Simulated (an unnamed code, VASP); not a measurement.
# KF: VASP beside the unnamed code

Contents of INCAR:

```
SYSTEM = KF
PREC = Accurate ; ENCUT = 520
EDIFF = 1E-6 ; ISMEAR = -1
SIGMA = 0.02 ; LREAL = .FALSE.
LASPH = .TRUE. ; NELM = 60
ALGO = Normal ; ISIF = 2
LWAVE = .FALSE. ; LCHARG = .FALSE.
GGA = PE ; NBANDS = 24
```

KPOINTS

```
regular mesh
0
G
  6 6 6
  0 0 0
```

The input POSCAR:

```
KF
1.0
    4.7043188255      0.0000000000      0.0000000000
   -2.3521594128      4.0740596104      0.0000000000
    0.0000000000      0.0000000000      5.5290619965
K F
2 2
Direct
    0.3333333333      0.6666666667     -0.0625000000
    0.6666666667      0.3333333333      0.4375000000
    0.3333333333      0.6666666667      0.4375000000
    0.6666666667      0.3333333333      0.9375000000
```

Input for the unnamed code:

```yaml
crystal:
  lattice:
    - [4.7043188255, 0.0, 0.0]
    - [-2.3521594128, 4.0740596104, 0.0]
    - [0.0, 0.0, 5.5290619965]
  atoms:
    - { symbol: K, position: [0.3333333333, 0.6666666667, -0.0625] }
    - { symbol: K, position: [0.6666666667, 0.3333333333, 0.4375] }
    - { symbol: F, position: [0.3333333333, 0.6666666667, 0.4375] }
    - { symbol: F, position: [0.6666666667, 0.3333333333, 0.9375] }
kpoints:
  mp_grid: { grid: [6, 6, 6] }
  band_path:
    path:
      - [0.0, 0.0, 0.0]
      - [0.5, 0.0, 0.0]
      - [0.3333333333, 0.3333333333, 0.0]
      - [0.0, 0.0, 0.5]
      - [0.5, 0.0, 0.5]
      - [0.3333333333, 0.3333333333, 0.5]
    npoints: 1
hamiltonian:
  xc: pbe
scf:
  occupations: { method: fermi_dirac, width: 0.02 }
  n_extra_bands: 5
output:
  forces: true
  stress: true
  eigenvalues: true
```

Change from the starting cell: hydrostatic strain +4.9%.

Alike in both runs: task single point; functional PBE; k mesh 6 × 6 × 6; occupations fermi-dirac, width 0.02 eV; no spin polarisation.

|  | VASP | unnamed code |
| --- | --- | --- |
| version | VASP 6.6.1 | unnamed code |
| potentials or method | VASP PAW PBE potentials, release 64 (K_sv, F) | plane waves, PAW |
| plane-wave cutoff (eV) | 520 | 420 |
| valence electrons in the cell | 32 | 32 |

The unnamed code gave:

```
gap on the k mesh at the Fermi level (eV)                     : 4.96
pressure (GPa)                                                : -1.8
traceless stress, the component that is largest in VASP (GPa) : -0.11
```

**Question.** Which values does VASP return?

**Answer.** gap on the k mesh at the Fermi level (eV): 4.94; pressure (GPa): -1.8; traceless stress, the component that is largest in VASP (GPa): -0.10.

Time and hardware:

- unnamed code: 2.3 s of wall time on 4 threads of an Arm Neoverse N1, started by `dft run input.yaml --threads 4 --pin off --max-ram 3686MiB --backend cpu --events-out ev --progress --plain --runs-dir out`.

Each run was timed once on a shared host, so it is rough. A run may also have computed things that aren't shown. The unnamed code was a development build. These times show the scale of the cost.
